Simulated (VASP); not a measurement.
Input of a VASP 6.6.1 run:

POSCAR

```
MgS
1.0
    3.8614752238      0.0000000000      0.0000000000
   -1.9307376119      3.3441356398      0.0000000000
    0.0000000000      0.0000000000      6.4542161908
Mg S
2 2
Direct
    0.6666666667      0.3333333333      0.5019370272
    0.3333333333      0.6666666667      1.0019370272
    0.3333333333      0.6666666667      0.3730619728
    0.6666666667      0.3333333333      0.8730619728
```

INCAR.step1

```
  ALGO = Normal
  EDIFF = 1E-4
  ENCUT = 520
  GGA = PE
  ISMEAR = 0
  LASPH = True
  LCHARG = False
  LREAL = False
  LWAVE = True
  NBANDS = 16
  NELM = 100
  PREC = Accurate
  SIGMA = 0.01
```

The input INCAR.step2:

```
  ALGO = Normal
  EDIFF = 1E-6
  ENCUT = 520
  ISIF = 2
  ISMEAR = 0
  ISTART = 1
  LASPH = True
  LCHARG = False
  LMIXTAU = True
  LREAL = False
  LWAVE = False
  METAGGA = R2SCAN
  NBANDS = 16
  NELM = 100
  PREC = Accurate
  SIGMA = 0.01
```

The input KPOINTS:

```
k-points
0
Gamma
  12 12 4
```

Potentials or basis: VASP PAW PBE potentials, release 64 (Mg, S).

Run with:

```bash
$ cat potpaw_PBE.64/Mg/POTCAR potpaw_PBE.64/S/POTCAR > POTCAR
$ cp INCAR.step1 INCAR
$ mpirun -np 1 vasp_std > vasp.out
$ cp INCAR.step2 INCAR
$ mpirun -np 1 vasp_std > vasp.out
```

Question: Predict the pressure.

Answer: 5.8 GPa.

Question: Predict the band gap on the k mesh.

Answer: 4.58 eV.

Stress tensor (GPa, compression positive):
```
6.55 0.00 0.00
0.00 6.55 0.00
0.00 0.00 4.22
```

Caveat: the cell differs from its parent crystal (biaxial xy strain -4.2%); the cell stands under pressure; the PAW data sets were made with another functional, which shifts forces and pressure a little. A k mesh can miss the band edges.

The r2SCAN single point behind this (4 atoms in its input) took 3 min of wall time on one MPI rank of Intel Xeon Platinum 8488C (Sapphire Rapids). The host was shared with other jobs, which can slow a run.
